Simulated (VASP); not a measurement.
# WSeS in VASP: single point with PBEsol+D4

Aim: the single point of WSeS with PBEsol+D4.

Program: VASP 6.6.1. These are calculated values, not measurements. Logs are shortened: lines on timing, memory, paths and dates and some standing lists are left out, and cuts for length are marked.

## Step 1: The cell of the first run

The cell holds a slab with vacuum, 3 atoms: a = 3.220 Å, b = 3.220 Å, c = 24.760 Å, α = 90.00°, β = 90.00°, γ = 120.00°.

## Step 2: Single point, PBEsol+D4

The input, INCAR:

```
  PREC = Accurate
  ENCUT = 400
  EDIFF = 1E-6
  ISMEAR = 0
  SIGMA = 0.04
  LREAL = False
  LASPH = True
  NELM = 120
  ALGO = Normal
  ISIF = 2
  LWAVE = False
  LCHARG = False
  LDIPOL = True
  IDIPOL = 3
  DIPOL = 0.5 0.5 0.627
  GGA = PS
  IVDW = 13
  NBANDS = 20
  GGA_COMPAT = False
  NELMDL = -8
```

The input, KPOINTS:

```
regular mesh
0
Gamma
  12 12 1
```

The input, POSCAR:

```
WSeS
1.0
    3.2196942718      0.0000000000      0.0000000000
   -1.6098471359      2.7883370318      0.0000000000
    0.0000000000      0.0000000000     24.7600000000
S W Se
1 1 1
Direct
    0.0000000000      0.0000000000      0.5630404762
    0.3333333333      0.6666666667      0.6245890798
    0.0000000000      0.0000000000      0.6932269752
```

Potentials or basis: VASP PAW PBE potentials, release 64 (S, W_sv, Se).

On the command line:

```
$ cat potpaw_PBE.64/S/POTCAR potpaw_PBE.64/W_sv/POTCAR potpaw_PBE.64/Se/POTCAR > POTCAR
$ mpirun -np 1 vasp_std > vasp.out
```

OUTCAR:

```text
PREC = Accurate
   ENCUT = 400
   EDIFF = 1E-6
   ISMEAR = 0
   LREAL = False
   LASPH = True
   NELM = 120
   ISIF = 2
   GGA = PS
   IVDW = 13
   NELMDL = -8

 ion  position               nearest neighbor table
   1  0.000  0.000  0.563-   2 2.40   2 2.40   2 2.40
   2  0.333  0.667  0.625-   1 2.40   1 2.40   1 2.40   3 2.52   3 2.52   3 2.52
   3  0.000  0.000  0.693-   2 2.52   2 2.52   2 2.52

  LATTYP: Found a hexagonal cell.
 ALAT       =     3.2196942718
 C/A-ratio  =     7.6901711497

  Lattice vectors:

 A1 = (   3.2196942718,   0.0000000000,   0.0000000000)
 A2 = (  -1.6098471359,   2.7883370318,   0.0000000000)
 A3 = (   0.0000000000,   0.0000000000,  24.7600000000)

Analysis of symmetry for initial positions (statically):
=====================================================================
 Subroutine PRICEL returns:
 Original cell was already a primitive cell.

 Routine SETGRP: Setting up the symmetry group for a
 hexagonal supercell.

 Subroutine GETGRP returns: Found  6 space group operations
 (whereof  6 operations were pure point group operations)
 out of a pool of 24 trial point group operations.

The static configuration has the point symmetry C_3v.

Analysis of symmetry for dynamics (positions and initial velocities):
=====================================================================
 Subroutine PRICEL returns:
 Original cell was already a primitive cell.

 Routine SETGRP: Setting up the symmetry group for a
 hexagonal supercell.

 Subroutine GETGRP returns: Found  6 space group operations
 (whereof  6 operations were pure point group operations)
 out of a pool of 24 trial point group operations.

The dynamic configuration has the point symmetry C_3v.

 Subroutine INISYM returns: Found  6 space group operations
 (whereof  6 operations are pure point group operations),
 and found     1 'primitive' translations

----------------------------------------------------------------------------------------

                                     Primitive cell

  volume of cell :     222.2852

  direct lattice vectors                    reciprocal lattice vectors
     3.219694272  0.000000000  0.000000000     0.310588496  0.179318352  0.000000000
    -1.609847136  2.788337032  0.000000000     0.000000000  0.358636703  0.000000000
     0.000000000  0.000000000 24.760000000     0.000000000  0.000000000  0.040387722

  length of vectors
     3.219694272  3.219694272 24.760000000     0.358636703  0.358636703  0.040387722

  position of ions in fractional coordinates (direct lattice)
     0.000000000  0.000000000  0.563040476
     0.333333333  0.666666667  0.624589080
     0.000000000  0.000000000  0.693226975

  ion indices of the primitive-cell ions
   primitive index   ion index
                 1           1
                 2           2
                 3           3

----------------------------------------------------------------------------------------

 KPOINTS: regular mesh

Automatic generation of k-mesh.
 Grid dimensions read from file:
 generate k-points for:   12   12    1

 Generating k-lattice:

  Cartesian coordinates                     Fractional coordinates (reciprocal lattice)
     0.025882375  0.014943196  0.000000000     0.083333333  0.000000000  0.000000000
     0.000000000  0.029886392  0.000000000     0.000000000  0.083333333  0.000000000
     0.000000000  0.000000000  0.040387722     0.000000000  0.000000000  1.000000000

  Length of vectors
     0.029886392  0.029886392  0.040387722

  Shift w.r.t. Gamma in fractional coordinates (k-lattice)
     0.000000000  0.000000000  0.000000000

 Subroutine IBZKPT returns following result:
 ===========================================

 Found     19 irreducible k-points:

 Following reciprocal coordinates:
            Coordinates               Weight
  0.000000  0.000000  0.000000      1.000000
  0.083333  0.000000  0.000000      6.000000
  0.166667  0.000000  0.000000      6.000000
  0.250000 -0.000000  0.000000      6.000000
  0.333333 -0.000000  0.000000      6.000000
  0.416667 -0.000000  0.000000      6.000000
[... 11 lines left out ...]
  0.333333  0.250000  0.000000     12.000000
  0.333333  0.333333  0.000000      2.000000
   k-points           NKPTS =     19   k-points in BZ     NKDIM =     19   number of bands    NBANDS=     20
   number of dos      NEDOS =    301   number of ions     NIONS =      3
   total plane-waves  NPLWV =  93312
   dimension x,y,z NGX =    24 NGY =   24 NGZ =  162
   dimension x,y,z NGXF=    48 NGYF=   48 NGZF=  324
   ions per type =               1   1   1
   NGX,Y,Z   is equivalent  to a cutoff of  12.39, 12.39, 10.88 a.u.
   NGXF,Y,Z  is equivalent  to a cutoff of  24.78, 24.78, 21.75 a.u.
 SYSTEM =  unknown system
   PREC   = accura    normal or accurate (medium, high low for compatibility)
   ISTART =      0    job   : 0-new  1-cont  2-samecut
   ICHARG =      2    charge: 1-file 2-atom 10-const
   ISPIN  =      1    spin polarized calculation?
   LNONCOLLINEAR =      F non collinear calculations
   LSORBIT =      F    spin-orbit coupling
   LASPH  =      T    aspherical Exc in radial PAW
   ENCUT  =  400.0 eV  29.40 Ry    5.42 a.u.   5.25  5.25 40.38*2*pi/ulx,y,z
   NELM   =    120;   NELMIN=  2; NELMDL= -8     # of ELM steps
   EDIFF  = 0.1E-05   stopping-criterion for ELM
   LREAL  =      F    real-space projection
   EDIFFG = 0.1E-04   stopping-criterion for IOM
   NSW    =      0    number of steps for IOM
   IBRION =     -1    ionic relax: 0-MD 1-quasi-New 2-CG
   NFREE  =      0    steps in history (QN), initial steepest desc. (CG)
   ISIF   =      2    stress and relaxation
   ISYM   =      2    0-nonsym 1-usesym 2-fastsym
   POTIM  = 0.5000    time-step for ionic-motion
   TEBEG  =    0.0;   TEEND  =   0.0 temperature during run
   PSTRESS=    0.0 pullay stress
   NELECT =      26.0000    total number of electrons
   NUPDOWN=      -1.0000    fix difference up-down
   EMIN   =  10.00;   EMAX   =-10.00  energy-range for DOS
   EFERMI =   0.00;   METHOD = LEGACY
   ISMEAR =     0;   SIGMA  =   0.04  broadening in eV -4-tet -1-fermi 0-gaus
   EFERMI_NEDOS =   21; number of points for ismear=-14 and -15
   IALGO  =     38    algorithm
   IMIX   =      4    mixing-type and parameters
     AMIX     =   0.40;   BMIX     =  1.00
     AMIX_MAG =   1.60;   BMIX_MAG =  1.00
  volume/ion in A,a.u.               =      74.10       500.02
  Fermi-wavevector in a.u.,A,eV,Ry     =   0.800625  1.512962  8.721338  0.641000
  Thomas-Fermi vector in A             =   1.907956
   LORBIT       =      0    0 simple, 1 ext, 2 COOP (PROOUT), +10 PAW based schemes
   GGA     = PS    functional components
   LHFCALC =     F    Hartree Fock is set to
   AEXX    =    0.0000 exact exchange contribution
   IVDW    =    13    specifies the selected vdW correction
   LEPSILON=     F    determine dielectric tensor
   LRPA    =     F    only Hartree local field effects (RPA)
 non-spin polarized calculation
 Gauss-broadening in eV      SIGMA  =   0.04
  energy-cutoff  :      400.00
  volume of cell :      222.29
 maximum number of plane-waves:      4061
 NGX is ok and might be reduce to    24
   NGX = 11   NGY = 11   NGZ = 81

 dipolmoment           0.000000      0.000000      0.000020 electrons x Angstroem

 number of electron      26.0000004 magnetization

 dipolmoment           0.000000      0.000000     -0.033536 electrons x Angstroem

 Free energy of the ion-electron system (eV)
  ---------------------------------------------------
  ext. energy  EPLUGINS =         0.00000000
  ---------------------------------------------------
  free energy    TOTEN  =       -24.21133929 eV

  energy without entropy =      -24.21133929  energy(sigma->0) =      -24.21133929

 E-fermi :  -2.1625     XC(G=0):  -3.2064

 val. band max:       -2.4740311461   @ k =   0.3333   0.3333   0.0000
 cond. band min:      -0.7059831814   @ k =   0.3333   0.3333   0.0000
 fundamental gap:      1.7680479647
 Fermi energy:        -2.1625443307

 k-point     1 :       0.0000    0.0000    0.0000
  band No.  band energies     occupation
      1     -76.3737      2.00000
      2     -40.6392      2.00000
      3     -40.4791      2.00000
      4     -40.4791      2.00000
      5     -17.3637      2.00000
      6     -15.7787      2.00000
[... 12 lines left out ...]
     19       2.7740      0.00000
     20       3.0157      0.00000

 k-point     2 :       0.0833    0.0000    0.0000
  band No.  band energies     occupation
      1     -76.3728      2.00000
      2     -40.6354      2.00000
      3     -40.4995      2.00000
      4     -40.4838      2.00000
      5     -17.2509      2.00000
      6     -15.7290      2.00000
[... 12 lines left out ...]
     19       3.0625      0.00000
     20       3.1550      0.00000

 k-point     3 :       0.1667    0.0000    0.0000
  band No.  band energies     occupation
      1     -76.3701      2.00000
      2     -40.6251      2.00000
      3     -40.5548      2.00000
      4     -40.4968      2.00000
      5     -16.9281      2.00000
      6     -15.5877      2.00000
[... 12 lines left out ...]
     19       3.5294      0.00000
     20       3.5763      0.00000

 k-point     4 :       0.2500   -0.0000    0.0000
  band No.  band energies     occupation
      1     -76.3666      2.00000
      2     -40.6296      2.00000
      3     -40.6110      2.00000
      4     -40.5144      2.00000
      5     -16.4433      2.00000
      6     -15.3796      2.00000
[... 12 lines left out ...]
     19       4.0895      0.00000
     20       4.2226      0.00000

 k-point     5 :       0.3333   -0.0000    0.0000
  band No.  band energies     occupation
      1     -76.3630      2.00000
      2     -40.7033      2.00000
      3     -40.5968      2.00000
      4     -40.5319      2.00000
      5     -15.8863      2.00000
      6     -15.1495      2.00000
[... 12 lines left out ...]
     19       4.3871      0.00000
     20       4.7894      0.00000

 k-point     6 :       0.4167   -0.0000    0.0000
  band No.  band energies     occupation
      1     -76.3604      2.00000
      2     -40.7567      2.00000
      3     -40.5864      2.00000
      4     -40.5447      2.00000
      5     -15.4083      2.00000
      6     -14.9620      2.00000
[... 12 lines left out ...]
     19       4.7223      0.00000
     20       4.9904      0.00000

 k-point     7 :       0.5000   -0.0000    0.0000
  band No.  band energies     occupation
      1     -76.3594      2.00000
      2     -40.7761      2.00000
      3     -40.5826      2.00000
      4     -40.5494      2.00000
      5     -15.2123      2.00000
      6     -14.8872      2.00000
[... 12 lines left out ...]
     19       4.9501      0.00000
     20       5.1523      0.00000
[... 162 lines left out ...]
 k-point    15 :       0.3333    0.1667    0.0000
  band No.  band energies     occupation
      1     -76.3594      2.00000
      2     -40.7391      2.00000
      3     -40.5877      2.00000
      4     -40.5826      2.00000
      5     -15.2417      2.00000
      6     -14.8751      2.00000
[... 12 lines left out ...]
     19       5.3722      0.00000
     20       5.9270      0.00000

 k-point    16 :       0.4167    0.1667    0.0000
  band No.  band energies     occupation
      1     -76.3586      2.00000
      2     -40.7520      2.00000
      3     -40.5958      2.00000
      4     -40.5793      2.00000
      5     -15.0701      2.00000
      6     -14.8042      2.00000
[... 12 lines left out ...]
     19       5.8530      0.00000
     20       6.3740      0.00000

 k-point    17 :       0.2500    0.2500    0.0000
  band No.  band energies     occupation
      1     -76.3594      2.00000
      2     -40.7215      2.00000
      3     -40.6057      2.00000
      4     -40.5826      2.00000
      5     -15.2513      2.00000
      6     -14.8710      2.00000
[... 12 lines left out ...]
     19       5.3616      0.00000
     20       5.7061      0.00000

 k-point    18 :       0.3333    0.2500    0.0000
  band No.  band energies     occupation
      1     -76.3581      2.00000
      2     -40.7251      2.00000
      3     -40.6355      2.00000
      4     -40.5775      2.00000
      5     -14.9877      2.00000
      6     -14.7537      2.00000
[... 12 lines left out ...]
     19       5.0456      0.00000
     20       6.4078      0.00000

 k-point    19 :       0.3333    0.3333    0.0000
  band No.  band energies     occupation
      1     -76.3576      2.00000
      2     -40.7020      2.00000
      3     -40.6711      2.00000
      4     -40.5756      2.00000
      5     -14.8936      2.00000
      6     -14.7046      2.00000
[... 12 lines left out ...]
     19       4.3898      0.00000
     20       6.7062      0.00000

------------------------ aborting loop because EDIFF is reached ----------------------------------------

 vacuum level on the upper side and lower side of the slab       (xc-potential included)        -0.340         0.321

  DFT-D4 for vdW energy calculation

  Edisp (eV):   -0.54572

  FORCE on cell =-STRESS in cart. coord.  units (eV):
  Direction    XX          YY          ZZ          XY          YZ          ZX
  --------------------------------------------------------------------------------------
  -------------------------------------------------------------------------------------
  Total      -0.77013    -0.77013     0.17695     0.00000     0.00000     0.00000
  in kB      -5.55092    -5.55092     1.27540     0.00000     0.00000     0.00000
  external pressure =       -3.28 kB  Pullay stress =        0.00 kB

 VOLUME and BASIS-vectors are now :
 -----------------------------------------------------------------------------
  energy-cutoff  :      400.00
  volume of cell :      222.29
      direct lattice vectors                 reciprocal lattice vectors
     3.219694272  0.000000000  0.000000000     0.310588496  0.179318352  0.000000000
    -1.609847136  2.788337032  0.000000000     0.000000000  0.358636703  0.000000000
     0.000000000  0.000000000 24.760000000     0.000000000  0.000000000  0.040387722

 POSITION                                       TOTAL-FORCE (eV/Angst)
 -----------------------------------------------------------------------------------
      0.00000      0.00000     13.94088        -0.000000     -0.000000     -0.065890
     -0.00000      1.85889     15.46483        -0.000000      0.000000      0.008855
      0.00000      0.00000     17.16430         0.000000      0.000000      0.057036
 -----------------------------------------------------------------------------------
    total drift:                                0.000000     -0.000000     -0.000384

  FREE ENERGIE OF THE ION-ELECTRON SYSTEM (eV)
  ---------------------------------------------------
  free  energy   TOTEN  =       -24.7570606393 eV

  energy  without entropy=      -24.7570606393  energy(sigma->0) =      -24.75706064

 vacuum level on the upper side and lower side of the slab         2.595         3.290
```

It took 2.3 min on 1 thread of AMD EPYC (Zen 3), shared host; peak memory 0.29 GiB.

Results:

- Free energy: -24.7571 eV
- Largest force: 0.066 eV/Å
- Band gap on the k mesh: 1.77 eV
- Dispersion energy per atom: -0.182 eV

Forces in eV/Å, atoms in the order of the input:
```
S    0.000  0.000 -0.066
W    0.000  0.000  0.009
Se   0.000  0.000  0.057
```

Levels at points of the mesh, in eV from the valence-band top:
| k point | band 9 | band 10 | band 11 | band 12 | band 13 | band 14 | band 15 | band 16 | band 17 | band 18 |
| --- | --- | --- | --- | --- | --- | --- | --- | --- | --- | --- |
| (0.00, 0.00, 0.00) | -2.73 | -2.24 | -1.26 | -1.26 | -0.08 | 3.02 | 3.02 | 3.31 | 3.31 | 4.57 |
| (0.50, 0.00, 0.00) | -4.31 | -3.25 | -2.12 | -0.97 | -0.92 | 2.74 | 3.07 | 3.91 | 4.73 | 4.89 |

Caveat: the PAW data sets were made with another functional, which shifts forces and pressure a little; spin-orbit coupling is left out, which moves the levels of the heavy elements.
